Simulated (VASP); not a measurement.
Wanted: the native input for a VASP 6.6.1 run.

```
Task                   : single point
Functional             : RPBE
Potentials or basis    : VASP PAW PBE potentials, release 64 (Ni)
Cutoff                 : 520 eV
k mesh                 : 25 × 25 × 25
Occupations            : fermi-dirac, width 0.1 eV
Spin                   : no spin polarisation
Dipole correction      : no
Further INCAR settings : ALGO = Normal; EDIFF = 1e-06; NBANDS = 11
```

The structure of Ni lies in POSCAR:

```
Ni
1.0
    0.0000000000      1.7740934967      1.7740934967
    1.7740934967      0.0000000000      1.7740934967
    1.7740934967      1.7740934967      0.0000000000
Ni
1
Direct
    0.0000000000      0.0000000000      0.0000000000
```

These files were run (other wordings do the same):

INCAR

```
ALGO = Normal
EDIFF = 1E-6
ENCUT = 520
GGA = RP
ISIF = 2
ISMEAR = -1
LASPH = T
LCHARG = F
LREAL = F
LWAVE = F
NBANDS = 11
NELM = 80
PREC = Accurate
SIGMA = 0.1
```

KPOINTS

```
k-points
0
Gamma
  25 25 25
```

Potentials or basis: VASP PAW PBE potentials, release 64 (Ni).

Command:

```bash
$ cat potpaw_PBE.64/Ni/POTCAR > POTCAR
$ mpirun -np 1 vasp_std > vasp.out
```

Results of the run:

```
Pressure               : 0.3 GPa
Band gap on the k mesh : zero (band 5 reaches 9.12 eV, above the bottom of band 6 at 8.20 eV)
```

Caveat: the PAW data sets were made with another functional, which shifts forces and pressure a little; the run has no spin polarisation.

It took 19 s on 1 thread of Intel(R) Xeon(R) 6975P-C (Granite Rapids) (shared host), peak memory 0.17 GiB.
